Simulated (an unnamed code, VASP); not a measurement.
# Ti in VASP and in the unnamed code

```
Ti
1.0
     3.03314    0.00000    0.00000
    -1.51657    2.62678    0.00000
     0.00000    0.00000    4.43262
Ti
2
Cartesian
  0.0000 1.7512 1.1082
  1.5166 0.8756 3.3245
```

Alike in both runs: task single point; functional r2SCAN; k mesh 24 × 24 × 12; occupations fermi-dirac, width 0.02 eV; no spin polarisation.

|  | VASP | unnamed code |
| --- | --- | --- |
| version | VASP 6.6.1 | unnamed code |
| potentials or method | VASP PAW PBE potentials, release 64 (Ti_sv) | scalar-relativistic, plane waves, PAW |
| plane-wave cutoff (eV) | 520 | 500 |
| valence electrons in the cell | 24 | 24 |

|  | VASP | unnamed code | unnamed code less VASP |
| --- | --- | --- | --- |
| gap on the k mesh at the Fermi level (eV) | none | none | - |
| pressure (GPa) | -1.9 | -2.2 | -0.34 |
| traceless stress, the component that is largest in VASP (GPa) | 5.79 | 5.76 | -0.024 |

VASP's potentials were made for PBE, not for r2SCAN. A gap of «none» marks a metal or a gap that the smearing closes.

How long it took:

- unnamed code: 45 s of wall time on 1 thread of an Intel Xeon at 2.5 GHz (Skylake/Cascade Lake), started by `dft run input.yaml --threads 1 --pin off --max-ram 2560MiB --backend cpu --events-out ev --progress --plain --runs-dir out`.

Each time is that of a single run on a host shared with other jobs, which can slow it. A run may also have computed things that aren't shown. The unnamed code was a development build.
